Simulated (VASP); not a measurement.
# LiZn3 (Fm-3m) in VASP: a series of runs

The runs below take LiZn3 through single point, with LDA.

Everything below comes from runs of VASP 6.6.1. Logs are shortened: lines on timing, memory, paths and dates and some standing lists are left out, and cuts for length are marked.

### Step 1. The cell of the first run

The structure is cubic, space group Fm-3m (No. 225). Conventional cell: a = 6.022 Å, b = 6.022 Å, c = 6.022 Å, α = 90.00°, β = 90.00°, γ = 90.00°. Within 3.4 Å of Li (site symmetry m-3m) lie 14 Zn at 2.61 to 3.01 Å. Zn (site symmetry -43m) has 4 Li at 2.61 Å and 10 Zn at 2.61 to 3.01 Å within 3.4 Å. Within 3.4 Å of Zn (site symmetry m-3m) lie 8 Zn at 2.61 Å and 6 Li at 3.01 Å.

### Step 2. Single point, LDA

INCAR

```
SYSTEM = LiZn3
ALGO     = Normal         ! electronic algorithm
EDIFF    = 1E-6           ! SCF threshold, eV
ENCUT    = 750            ! plane-wave cutoff, eV
GGA_COMPAT= .FALSE.      
ISIF     = 2              ! what is computed and relaxed
ISMEAR   = -1             ! smearing method
LASPH    = .TRUE.         ! aspherical terms in the spheres
LCHARG   = .TRUE.         ! write CHGCAR
LELF     = .TRUE.         ! ELF
LREAL    = .FALSE.        ! projectors in reciprocal space
LVHAR    = .TRUE.       
LWAVE    = .FALSE.        ! write WAVECAR
NBANDS   = 28             ! bands
NELM     = 120            ! most SCF steps
PREC     = Accurate       ! precision mode
SIGMA    = 0.05           ! smearing width, eV
```

KPOINTS

```
k-points
0
G
  7 7 7
  0 0 0
```

POSCAR

```
LiZn3
1.0
    0.0000000000      3.0111110000      3.0111110000
    3.0111110000      0.0000000000      3.0111110000
    3.0111110000      3.0111110000      0.0000000000
Li Zn
1 3
Direct
    0.0000000000      0.0000000000      0.0000000000
    0.2500000000      0.2500000000      0.2500000000
    0.7500000000      0.7500000000      0.7500000000
    0.5000000000      0.5000000000      0.5000000000
```

Potentials or basis: VASP PAW LDA potentials, release 64 (Li_sv, Zn).

Run with:

```sh
$ cat potpaw_LDA.64/Li_sv/POTCAR potpaw_LDA.64/Zn/POTCAR > POTCAR
$ mpirun -np 1 vasp_std > vasp.out
```

OUTCAR:

```text
SYSTEM = LiZn3
   EDIFF = 1E-6
   ENCUT = 750
   ISIF = 2
   ISMEAR = -1
   LASPH = .TRUE.
   LREAL = .FALSE.
   NELM = 120
   PREC = Accurate

 ion  position               nearest neighbor table
   1  0.000  0.000  0.000-   2 2.61   3 2.61   3 2.61   3 2.61   3 2.61   2 2.61   2 2.61   2 2.61

   2  0.250  0.250  0.250-   1 2.61   4 2.61   1 2.61   1 2.61   1 2.61   4 2.61   4 2.61   4 2.61
                             3 3.01   3 3.01   3 3.01   3 3.01   3 3.01   3 3.01
   3  0.750  0.750  0.750-   1 2.61   4 2.61   4 2.61   4 2.61   4 2.61   1 2.61   1 2.61   1 2.61
                             2 3.01   2 3.01   2 3.01   2 3.01   2 3.01   2 3.01
   4  0.500  0.500  0.500-   2 2.61   3 2.61   2 2.61   2 2.61   2 2.61   3 2.61   3 2.61   3 2.61

  LATTYP: Found a face centered cubic cell.
 ALAT       =     6.0222220000

  Lattice vectors:

 A1 = (   0.0000000000,   3.0111110000,   3.0111110000)
 A2 = (   3.0111110000,   0.0000000000,   3.0111110000)
 A3 = (   3.0111110000,   3.0111110000,   0.0000000000)

Analysis of symmetry for initial positions (statically):
=====================================================================
 Subroutine PRICEL returns:
 Original cell was already a primitive cell.

 Routine SETGRP: Setting up the symmetry group for a
 face centered cubic supercell.

 Subroutine GETGRP returns: Found 48 space group operations
 (whereof 48 operations were pure point group operations)
 out of a pool of 48 trial point group operations.

The static configuration has the point symmetry O_h .

Analysis of symmetry for dynamics (positions and initial velocities):
=====================================================================
 Subroutine PRICEL returns:
 Original cell was already a primitive cell.

 Routine SETGRP: Setting up the symmetry group for a
 face centered cubic supercell.

 Subroutine GETGRP returns: Found 48 space group operations
 (whereof 48 operations were pure point group operations)
 out of a pool of 48 trial point group operations.

The dynamic configuration has the point symmetry O_h .

 Subroutine INISYM returns: Found 48 space group operations
 (whereof 48 operations are pure point group operations),
 and found     1 'primitive' translations

----------------------------------------------------------------------------------------

                                     Primitive cell

  volume of cell :      54.6022

  direct lattice vectors                    reciprocal lattice vectors
     0.000000000  3.011111000  3.011111000    -0.166051667  0.166051667  0.166051667
     3.011111000  0.000000000  3.011111000     0.166051667 -0.166051667  0.166051667
     3.011111000  3.011111000  0.000000000     0.166051667  0.166051667 -0.166051667

  length of vectors
     4.258354014  4.258354014  4.258354014     0.287609923  0.287609923  0.287609923

  position of ions in fractional coordinates (direct lattice)
     0.000000000  0.000000000  0.000000000
     0.250000000  0.250000000  0.250000000
     0.750000000  0.750000000  0.750000000
     0.500000000  0.500000000  0.500000000

  ion indices of the primitive-cell ions
   primitive index   ion index
                 1           1
                 2           2
                 3           3
                 4           4

----------------------------------------------------------------------------------------

 KPOINTS: k-points

Automatic generation of k-mesh.
 Grid dimensions read from file:
 generate k-points for:    7    7    7

 Generating k-lattice:

  Cartesian coordinates                     Fractional coordinates (reciprocal lattice)
    -0.023721667  0.023721667  0.023721667     0.142857143  0.000000000  0.000000000
     0.023721667 -0.023721667  0.023721667     0.000000000  0.142857143  0.000000000
     0.023721667  0.023721667 -0.023721667     0.000000000  0.000000000  0.142857143

  Length of vectors
     0.041087132  0.041087132  0.041087132

  Shift w.r.t. Gamma in fractional coordinates (k-lattice)
     0.000000000  0.000000000  0.000000000

 Subroutine IBZKPT returns following result:
 ===========================================

 Found     20 irreducible k-points:

 Following reciprocal coordinates:
            Coordinates               Weight
  0.000000  0.000000  0.000000      1.000000
  0.142857  0.000000  0.000000      8.000000
  0.285714  0.000000  0.000000      8.000000
  0.428571  0.000000  0.000000      8.000000
  0.142857  0.142857  0.000000      6.000000
  0.285714  0.142857  0.000000     24.000000
[... 12 lines left out ...]
 -0.428571  0.428571  0.142857     24.000000
 -0.285714  0.428571  0.142857     24.000000
   k-points           NKPTS =     20   k-points in BZ     NKDIM =     20   number of bands    NBANDS=     28
   number of dos      NEDOS =    301   number of ions     NIONS =      4
   total plane-waves  NPLWV =  64000
   dimension x,y,z NGX =    40 NGY =   40 NGZ =   40
   dimension x,y,z NGXF=    80 NGYF=   80 NGZF=   80
   ions per type =               1   3
   NGX,Y,Z   is equivalent  to a cutoff of  15.62, 15.62, 15.62 a.u.
   NGXF,Y,Z  is equivalent  to a cutoff of  31.23, 31.23, 31.23 a.u.
 SYSTEM =  LiZn3
   PREC   = accura    normal or accurate (medium, high low for compatibility)
   ISTART =      0    job   : 0-new  1-cont  2-samecut
   ICHARG =      2    charge: 1-file 2-atom 10-const
   ISPIN  =      1    spin polarized calculation?
   LNONCOLLINEAR =      F non collinear calculations
   LSORBIT =      F    spin-orbit coupling
   LASPH  =      T    aspherical Exc in radial PAW
   ENCUT  =  750.0 eV  55.12 Ry    7.42 a.u.   9.51  9.51  9.51*2*pi/ulx,y,z
   NELM   =    120;   NELMIN=  2; NELMDL= -5     # of ELM steps
   EDIFF  = 0.1E-05   stopping-criterion for ELM
   LREAL  =      F    real-space projection
   EDIFFG = 0.1E-04   stopping-criterion for IOM
   NSW    =      0    number of steps for IOM
   IBRION =     -1    ionic relax: 0-MD 1-quasi-New 2-CG
   NFREE  =      0    steps in history (QN), initial steepest desc. (CG)
   ISIF   =      2    stress and relaxation
   ISYM   =      2    0-nonsym 1-usesym 2-fastsym
   POTIM  = 0.5000    time-step for ionic-motion
   TEBEG  =    0.0;   TEEND  =   0.0 temperature during run
   PSTRESS=    0.0 pullay stress
   NELECT =      39.0000    total number of electrons
   NUPDOWN=      -1.0000    fix difference up-down
   EMIN   =  10.00;   EMAX   =-10.00  energy-range for DOS
   EFERMI =   0.00;   METHOD = LEGACY
   ISMEAR =    -1;   SIGMA  =   0.05  broadening in eV -4-tet -1-fermi 0-gaus
   EFERMI_NEDOS =   21; number of points for ismear=-14 and -15
   IALGO  =     38    algorithm
   IMIX   =      4    mixing-type and parameters
     AMIX     =   0.40;   BMIX     =  1.00
     AMIX_MAG =   1.60;   BMIX_MAG =  1.00
  volume/ion in A,a.u.               =      13.65        92.12
  Fermi-wavevector in a.u.,A,eV,Ry     =   1.463388  2.765403 29.136952  2.141506
  Thomas-Fermi vector in A             =   2.579489
   LORBIT       =      0    0 simple, 1 ext, 2 COOP (PROOUT), +10 PAW based schemes
   GGA     = CA    functional components
   LHFCALC =     F    Hartree Fock is set to
   AEXX    =    0.0000 exact exchange contribution
   IVDW    =     0    specifies the selected vdW correction
   LEPSILON=     F    determine dielectric tensor
   LRPA    =     F    only Hartree local field effects (RPA)
 non-spin polarized calculation
  energy-cutoff  :      750.00
  volume of cell :       54.60
 maximum number of plane-waves:      2637
 NGX is ok and might be reduce to    40

 number of electron      38.9999997 magnetization

 Free energy of the ion-electron system (eV)
  ---------------------------------------------------
  ext. energy  EPLUGINS =         0.00000000
  ---------------------------------------------------
  free energy    TOTEN  =        -8.37452814 eV

  energy without entropy =       -8.36281398  energy(sigma->0) =       -8.36867106

 E-fermi :   2.9119     XC(G=0): -11.4807

 val. band max:        2.8862207662   @ k =   0.2857   0.2857   0.0000
 cond. band min:       2.9768981448   @ k =   0.2857   0.1429   0.0000
 fundamental gap:      0.0906773786
 Fermi energy:         2.9119456168

 k-point     1 :       0.0000    0.0000    0.0000
  band No.  band energies     occupation
      1     -42.1302      2.00000
      2      -6.6798      2.00000
      3      -5.1955      2.00000
      4      -5.1955      2.00000
      5      -4.9123      2.00000
      6      -4.9123      2.00000
[... 20 lines left out ...]
     27       8.4010      0.00000
     28       8.7032      0.00000

 k-point     2 :       0.1429    0.0000    0.0000
  band No.  band energies     occupation
      1     -42.1300      2.00000
      2      -6.4529      2.00000
      3      -5.1626      2.00000
      4      -5.1626      2.00000
      5      -5.0128      2.00000
      6      -4.9635      2.00000
[... 20 lines left out ...]
     27       9.1717      0.00000
     28      10.5204      0.00000

 k-point     3 :       0.2857    0.0000    0.0000
  band No.  band energies     occupation
      1     -42.1298      2.00000
      2      -5.8389      2.00000
      3      -5.0697      2.00000
      4      -5.0697      2.00000
      5      -5.0439      2.00000
      6      -5.0069      2.00000
[... 20 lines left out ...]
     27      11.0436      0.00000
     28      14.2009      0.00000

 k-point     4 :       0.4286    0.0000    0.0000
  band No.  band energies     occupation
      1     -42.1296      2.00000
      2      -5.2543      2.00000
      3      -5.0330      2.00000
      4      -5.0330      2.00000
      5      -5.0175      2.00000
      6      -4.9584      2.00000
[... 454 lines left out ...]
     27      13.0811      0.00000
     28      15.4014      0.00000

 k-point    19 :      -0.4286    0.4286    0.1429
  band No.  band energies     occupation
      1     -42.1295      2.00000
      2      -5.2028      2.00000
      3      -5.1893      2.00000
      4      -5.1271      2.00000
      5      -5.0090      2.00000
      6      -4.8449      2.00000
[... 20 lines left out ...]
     27      14.0310      0.00000
     28      14.8880      0.00000

 k-point    20 :      -0.2857    0.4286    0.1429
  band No.  band energies     occupation
      1     -42.1295      2.00000
      2      -5.2132      2.00000
      3      -5.1551      2.00000
      4      -5.0671      2.00000
      5      -5.0033      2.00000
      6      -4.9583      2.00000
[... 20 lines left out ...]
     27      13.3413      0.00000
     28      15.6196      0.00000

------------------------ aborting loop because EDIFF is reached ----------------------------------------

  FORCE on cell =-STRESS in cart. coord.  units (eV):
  Direction    XX          YY          ZZ          XY          YZ          ZX
  --------------------------------------------------------------------------------------
  -------------------------------------------------------------------------------------
  Total       -1.3142321     -1.3142321     -1.3142321      0.0000000     -0.0000000      0.0000000
  in kB      -38.5631368    -38.5631368    -38.5631368      0.0000000     -0.0000000      0.0000000
  external PRESSURE =     -38.5631368 kB  Pullay stress =       0.0000000 kB

 VOLUME and BASIS-vectors are now :
 -----------------------------------------------------------------------------
  energy-cutoff  :      750.00
  volume of cell :       54.60
      direct lattice vectors                 reciprocal lattice vectors
     0.000000000  3.011111000  3.011111000    -0.166051667  0.166051667  0.166051667
     3.011111000  0.000000000  3.011111000     0.166051667 -0.166051667  0.166051667
     3.011111000  3.011111000  0.000000000     0.166051667  0.166051667 -0.166051667

 POSITION                                       TOTAL-FORCE (eV/Angst)
 -----------------------------------------------------------------------------------
      0.00000      0.00000      0.00000         0.000000      0.000000      0.000000
      1.50556      1.50556      1.50556        -0.000000     -0.000000     -0.000000
      4.51667      4.51667      4.51667         0.000000      0.000000      0.000000
      3.01111      3.01111      3.01111         0.000000      0.000000      0.000000
 -----------------------------------------------------------------------------------
    total drift:                               -0.000000     -0.000000      0.000000

  FREE ENERGIE OF THE ION-ELECTRON SYSTEM (eV)
  ---------------------------------------------------
  free  energy   TOTEN  =        -8.3745281446 eV

  energy  without entropy=       -8.3628139756  energy(sigma->0) =       -8.36867106
```

Run time: 59 s. Hardware: 1 thread of Intel Xeon 8481C, shared host; peak memory 0.21 GiB.

Results:

| Item | Value |
| --- | --- |
| Free energy | -8.3745 eV |
| Pressure | -3.9 GPa |
| Band gap on the k mesh | zero (an odd number of electrons rules out a gap without spin polarisation) |

Levels at points of the mesh, in eV from the Fermi level:
```
           k point  band 16  band 17  band 18  band 19  band 20  band 21  band 22  band 23  band 24  band 25
(0.00, 0.00, 0.00)    -7.06    -7.06     2.72     2.72     2.72     3.15     3.52     3.52     3.52     5.49
```

Caveat: the cell stands under tension.

### Step 3. Single point, LDA

This run uses another cell than the first one, of 12.01 Å³/atom.

INCAR

```
PREC = Accurate
ENCUT = 750
EDIFF = 1E-6
ISMEAR = -1
SIGMA = 0.05
LREAL = F
LASPH = T
NELM = 120
ALGO = Normal
ISIF = 2
LWAVE = F
LCHARG = F
NBANDS = 28
GGA_COMPAT = F
```

KPOINTS

```
Automatic mesh
0
Gamma
  7 7 7
```

POSCAR

```
LiZn3
1.0
    0.0000000000      2.8854994074      2.8854994074
    2.8854994074      0.0000000000      2.8854994074
    2.8854994074      2.8854994074      0.0000000000
Li Zn
1 3
Direct
    0.0000000000      0.0000000000      0.0000000000
    0.2500000000      0.2500000000      0.2500000000
    0.7500000000      0.7500000000      0.7500000000
    0.5000000000      0.5000000000      0.5000000000
```

Potentials or basis: VASP PAW LDA potentials, release 64 (Li_sv, Zn).

Run with:

```sh
$ cat potpaw_LDA.64/Li_sv/POTCAR potpaw_LDA.64/Zn/POTCAR > POTCAR
$ mpirun -np 1 vasp_std > vasp.out
```

Wall time 29 s (1 thread of Intel Xeon 8481C, shared host); peak memory 0.19 GiB.

It converged, with:

- Free energy: -8.3404 eV
- Pressure: 6.9 GPa
- Band gap on the k mesh: zero (an odd number of electrons rules out a gap without spin polarisation)

Levels at points of the mesh, in eV from the Fermi level:
```tsv
k point	band 16	band 17	band 18	band 19	band 20	band 21	band 22	band 23	band 24	band 25
(0.00, 0.00, 0.00)	-7.17	-7.17	2.95	2.95	2.95	3.83	3.83	3.83	4.20	5.93
```

Caveat: the cell stands under pressure.

The gap in the log of VASP goes by the Fermi energy; the results here count the filled bands.